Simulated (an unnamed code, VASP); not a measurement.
Two plane-wave programs on Mg

```xyz
2
Lattice="3.2093 0.0000 0.0000 -1.6046 2.7793 0.0000 0.0000 0.0000 5.2103" Properties=species:S:1:pos:R:3 pbc="T T T"
Mg    0.0000    1.8529    1.3026
Mg    1.6047    0.9264    3.9077
```

Alike in both runs: task relaxation of cell and atoms; functional LDA; k mesh 15 × 15 × 8; occupations gaussian, width 0.1 eV; no spin polarisation.

|  | VASP | unnamed code |
| --- | --- | --- |
| version | VASP 6.6.1 | unnamed code |
| potentials or method | VASP PAW LDA potentials, release 64 (Mg), cutoff 600 eV | scalar-relativistic, plane waves, PAW |
| valence electrons in the cell | 4 | 20 |

```tsv
	VASP	unnamed code	unnamed code less VASP
gap on the k mesh at the Fermi level, each at its own relaxed structure (eV)	none	none	-
relaxed volume (Å³/atom)	21.43	21.60	+0.175
relaxed cell length with the largest relative difference (Å)	5.025	5.039	+0.0140
```

LDA's correlation is that of Perdew and Zunger in VASP and of Perdew and Wang (1992) in the unnamed code. A gap of «none» marks a metal or a gap that the smearing closes. VASP's potentials hold 4 valence electrons a cell and the unnamed code's 20, so a difference there can come from the potentials and not from the codes.

Time and hardware:

- unnamed code: 5.6 s of wall time on 4 threads of an Arm Neoverse V1, started by `dft run input.yaml --threads 4 --pin off --max-ram 10240MiB --backend cpu --events-out ev --progress --plain --runs-dir out`.

Each run was timed once on a host shared with other jobs, which can slow it. The unnamed code's time covers its whole relaxation, of 5 steps. The unnamed code was a development build. These times show the scale of the cost.
